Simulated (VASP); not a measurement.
## Ta: single point with LDA

The system is Ta.

```
Ta
1.0
    -1.54075    1.54075    1.54075
     1.54075   -1.54075    1.54075
     1.54075    1.54075   -1.54075
Ta
1
Direct
  0.00000 0.00000 0.00000
```

```
Program                : VASP 6.6.1
Task                   : single point
Functional             : LDA
Potentials or basis    : VASP PAW LDA potentials, release 64 (Ta_pv)
Cutoff                 : 500 eV
k mesh                 : 16 × 16 × 16
Occupations            : fermi-dirac, width 0.05 eV
Spin                   : no spin polarisation
Dipole correction      : no
Further INCAR settings : ALGO = Normal; EDIFF = 1e-06; NBANDS = 12
```

```yaml
Pressure: 49.1 GPa
Band_gap_on_the_k_mesh: zero (an odd number of electrons rules out a gap without spin polarisation)
```

Levels at points of the mesh, in eV from the Fermi level:
```tsv
k point	band 1	band 2	band 3	band 4	band 5	band 6	band 7	band 8	band 9	band 10
(0.00, 0.00, 0.00)	-32.09	-32.09	-32.09	-8.58	0.57	0.57	0.57	4.63	4.63	14.34
(0.50, 0.00, 0.00)	-34.38	-32.81	-32.12	-5.44	-2.36	2.98	4.71	5.97	9.97	12.98
(0.50, 0.50, 0.50)	-33.64	-33.64	-33.64	-5.29	-5.29	8.60	8.60	8.60	10.91	10.91
```

It took 14 s on 1 thread of Intel Xeon 8481C (shared host), peak memory 0.13 GiB.

Caveat: the cell stands under pressure; spin-orbit coupling is left out, which moves the levels of the heavy elements.
